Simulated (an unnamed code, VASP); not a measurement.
**Fe2O3: VASP beside the unnamed code**

The input INCAR:

```
  ALGO = Normal
  EDIFF = 1E-6
  ENCUT = 600
  GGA = PE
  GGA_COMPAT = F
  ISIF = 2
  ISMEAR = 0
  ISPIN = 2
  LASPH = T
  LCHARG = T
  LELF = T
  LMAXMIX = 4
  LORBIT = 11
  LREAL = F
  LVHAR = T
  LWAVE = F
  MAGMOM = 5 -5 -5 5 0 0 0 0 0 0
  NBANDS = 49
  NELM = 200
  PREC = Accurate
  SIGMA = 0.05
```

The input KPOINTS:

```
k-points
0
Gamma
  6 6 6
```

File POSCAR:

```
Fe2O3
1.0
    2.3865028811      1.3778480808      4.4345384372
   -2.3865028811      1.3778480808      4.4345384372
    0.0000000000     -2.7556961616      4.4345384372
Fe O
4 6
Direct
    0.3454541922      0.3454541922      0.3454541922
    0.1545458078      0.1545458078      0.1545458078
    0.6545458078      0.6545458078      0.6545458078
    0.8454541922      0.8454541922      0.8454541922
    0.5632180997      0.9367819003      0.2500000000
    0.2500000000      0.5632180997      0.9367819003
    0.9367819003      0.2500000000      0.5632180997
    0.4367819003      0.0632180997      0.7500000000
    0.7500000000      0.4367819003      0.0632180997
    0.0632180997      0.7500000000      0.4367819003
```

Input for the unnamed code:

```yaml
crystal:
  lattice:
    - [2.3865028811, 1.3778480808, 4.4345384372]
    - [-2.3865028811, 1.3778480808, 4.4345384372]
    - [0.0, -2.7556961616, 4.4345384372]
  atoms:
    - { symbol: Fe, position: [0.3454541922, 0.3454541922, 0.3454541922], spin: 5.0 }
    - { symbol: Fe, position: [0.1545458078, 0.1545458078, 0.1545458078], spin: -5.0 }
    - { symbol: Fe, position: [0.6545458078, 0.6545458078, 0.6545458078], spin: -5.0 }
    - { symbol: Fe, position: [0.8454541922, 0.8454541922, 0.8454541922], spin: 5.0 }
    - { symbol: O, position: [0.5632180997, 0.9367819003, 0.25] }
    - { symbol: O, position: [0.25, 0.5632180997, 0.9367819003] }
    - { symbol: O, position: [0.9367819003, 0.25, 0.5632180997] }
    - { symbol: O, position: [0.4367819003, 0.0632180997, 0.75] }
    - { symbol: O, position: [0.75, 0.4367819003, 0.0632180997] }
    - { symbol: O, position: [0.0632180997, 0.75, 0.4367819003] }
basis:
  ecutwfc: 420
  ecutrho_ratio: 4
kpoints:
  mp_grid: { grid: [6, 6, 6] }
hamiltonian:
  xc: pbe
scf:
  occupations: { method: gaussian, width: 0.05 }
  lower_state_search: "off"
output:
  forces: true
  stress: true
  eigenvalues: true
  populations: true
magnetization:
  spin_polarized: true
```

Alike in both runs: task single point; functional PBE; k mesh 6 × 6 × 6; occupations gaussian, width 0.05 eV; collinear spin.

|  | VASP | unnamed code |
| --- | --- | --- |
| version | VASP 6.6.1 | unnamed code |
| potentials or method | VASP PAW PBE potentials, release 64 (Fe, O) | scalar-relativistic, plane waves, PAW |
| plane-wave cutoff (eV) | 600 | 420 |
| valence electrons in the cell | 68 | 100 |

|  | VASP | unnamed code | unnamed code less VASP |
| --- | --- | --- | --- |
| gap on the k mesh at the Fermi level (eV) | none | none | - |
| pressure (GPa) | 2.4 | 1.0 | -1.34 |
| traceless stress, the component that is largest in VASP (GPa) | -0.42 | -0.48 | -0.057 |
| rms of the force components (eV/Å) | 0.149 | 0.136 | -0.0129 |
| net moment per atom (μB) | 0.00 | 0.00 | 0.000 |
| size of the moment on the site where the two differ most (μB) | 0.89 | 0.81 | -0.081 |

Site moments also hang on the region over which each program counts them. Atom by atom the forces differ by 0.017 eV/Å (rms over components). A gap of «none» marks a metal or a gap that the smearing closes. With one functional, cell and mesh, what is left measures potentials, basis and numerics. VASP's potentials hold 68 valence electrons a cell and the unnamed code's 100, so a difference there can come from the potentials and not from the codes.

Cost of the runs:

- unnamed code: 18 s of wall time on 4 threads of an Intel Xeon 6975P-C (Granite Rapids), started by `dft run input.yaml --threads 4 --pin off --max-ram 10240MiB --backend cpu --events-out ev --progress --plain --runs-dir out`.

Each run was timed once on a shared host, so it is rough. A run may also have computed things that aren't shown. The unnamed code was a development build.
